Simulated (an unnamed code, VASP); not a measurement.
**Cd3InO: VASP beside the unnamed code**

```
Cd In O
1.0
     3.18598    0.00000    0.00000
     0.00000    5.86607    0.00000
     0.00000    0.00000    5.99205
Cd In O
3 1 1
Cartesian
  0.0000 0.0000 1.6118
  0.0000 0.0000 4.3802
  0.0000 2.9330 0.0000
  0.0000 2.9330 2.9960
  1.5930 0.0000 0.0000
```

Alike in both runs: functional PBE; k mesh 6 × 4 × 4; occupations gaussian, width 0.1 eV; no spin polarisation.

The unnamed code relaxed the structure, and its values are those at the end. VASP's run is a single point on that final structure, the one shown.

```csv
,VASP,unnamed code
version,VASP 6.6.1,unnamed code
potentials or method,"VASP PAW PBE potentials, release 64 (Cd_sv_GW, In_d, O)","scalar-relativistic, plane waves, PAW"
plane-wave cutoff (eV),700,420
valence electrons in the cell,79,79
```

|  | VASP | unnamed code | unnamed code less VASP |
| --- | --- | --- | --- |
| gap on the k mesh at the Fermi level (eV) | none | none | - |
| pressure (GPa) | 0.0 | 0.0 | +0.01 |
| rms of the force components (eV/Å) | 0.007 | 0.005 | -0.0020 |

A gap of «none» marks a metal or a gap that the smearing closes.

Cost of the runs:

- unnamed code: 34 s of wall time on 1 thread of an Arm Neoverse V2, started by `dft run input.yaml --threads 1 --pin off --max-ram 2560MiB --backend cpu --events-out ev --progress --plain --runs-dir out`.

Each run was timed once on a host shared with other jobs, which can slow it. The unnamed code's time covers its whole relaxation, of 3 steps. The unnamed code was a development build. These times show the scale of the cost.
